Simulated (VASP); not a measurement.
The system is BN.

```
CELL_PARAMETERS angstrom
2.55000 0.00000 0.00000
-1.27500 2.20836 0.00000
0.00000 0.00000 4.21000
ATOMIC_POSITIONS crystal
B 0.33333 0.66667 0.00000
B 0.66667 0.33333 0.50000
N 0.33333 0.66667 0.37400
N 0.66667 0.33333 0.87400
```

```yaml
Program: VASP 6.6.1
Task: relaxation of cell and atoms
Functional: LDA
Potentials_or_basis: VASP PAW LDA potentials, release 64 (B, N)
Cutoff: 600 eV
k_mesh: 9 × 9 × 6
Occupations: gaussian, width 0.1 eV
Spin: no spin polarisation
```

At the start: pressure -10.6 GPa; volume 5.93 Å³/atom.

Problem. Where does the relaxation end?

Solution. Over 3 steps the energy falls by 5.6 meV/atom and the volume is 5.77 Å³/atom (-2.7 %); space group P6_3mc (No. 186, to 0.1 Å) before and after.

The path:
| step | energy change (eV) | largest force (eV/Å) | pressure (GPa) | volume (Å³) |
| --- | --- | --- | --- | --- |
| 1 | 0.0000 | 0.0616 | -10.61 | 23.71 |
| 2 | 0.0042 | 0.1388 | 12.61 | 22.39 |
| 3 | -0.0222 | 0.0266 | -0.09 | 23.06 |

Final structure:
```yaml
crystal:
  lattice:
    - [2.52528, 0.00000, 0.00000]
    - [-1.26264, 2.18696, 0.00000]
    - [0.00000, 0.00000, 4.17637]
  atoms:
    - { symbol: B, position: [0.33333, 0.66667, 0.99967] }
    - { symbol: B, position: [0.66667, 0.33333, 0.49967] }
    - { symbol: N, position: [0.33333, 0.66667, 0.37433] }
    - { symbol: N, position: [0.66667, 0.33333, 0.87433] }
```

Caveat: the relaxation stopped at a loose force limit of 0.05 eV/Å, so its end isn't a converged minimum.

Time and hardware: the LDA cell relaxation behind this (4 atoms in its input) took 26 s of wall time on one MPI rank of Intel Xeon 8481C. Command: `mpirun -np 1 vasp_std > vasp.out`. The host was shared with other jobs, which can slow a run.
